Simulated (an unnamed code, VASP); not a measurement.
TiO2 in VASP and in the unnamed code

```
Ti O
1.0
    -1.89250    1.89250    4.75700
     1.89250   -1.89250    4.75700
     1.89250    1.89250   -4.75700
Ti O
2 4
Direct
  0.00000 0.00000 0.00000
  0.75000 0.25000 0.50000
  0.20660 0.20660 0.00000
  0.95660 0.45660 0.50000
  0.54340 0.04340 0.50000
  0.79340 0.79340 0.00000
```

Alike in both runs: task electric field gradients; functional LDA; k mesh 13 × 13 × 13; occupations fermi-dirac, width 0.08 eV; no spin polarisation.

```csv
,VASP,unnamed code
version,VASP 6.6.1,unnamed code
potentials or method,"VASP PAW LDA potentials, release 64 (Ti_sv, O), cutoff 520 eV","all-electron PAW with datasets made for the crystal, scalar-relativistic"
```

|  | VASP | unnamed code | unnamed code less VASP |
| --- | --- | --- | --- |
| pressure (GPa) | -4.8 | -5.7 | -0.96 |
| traceless stress, the component that is largest in VASP (GPa) | 2.37 | 2.27 | -0.099 |
| rms of the force components (eV/Å) | 0.066 | 0.051 | -0.0145 |
| size of Vzz on the site where it differs most (V/Å²) | 13.6 | 14.8 | +1.17 |

LDA's correlation is that of Perdew and Zunger in VASP and of Perdew and Wang (1992) in the unnamed code. Atom by atom the forces differ by 0.015 eV/Å (rms over components). The unnamed code ran all-electron here, and VASP with PAW potentials.

How long it took:

- unnamed code: 70 s of wall time on 2 threads of an Arm Neoverse V1, started by `dft run input.yaml --threads 2 --pin off --max-ram 8192MiB --backend cpu --events-out ev --progress --plain --runs-dir out`.

Each run was timed once on a shared host, so it is rough. A run may also have computed things that aren't shown. The unnamed code was a development build. These times show the scale of the cost.
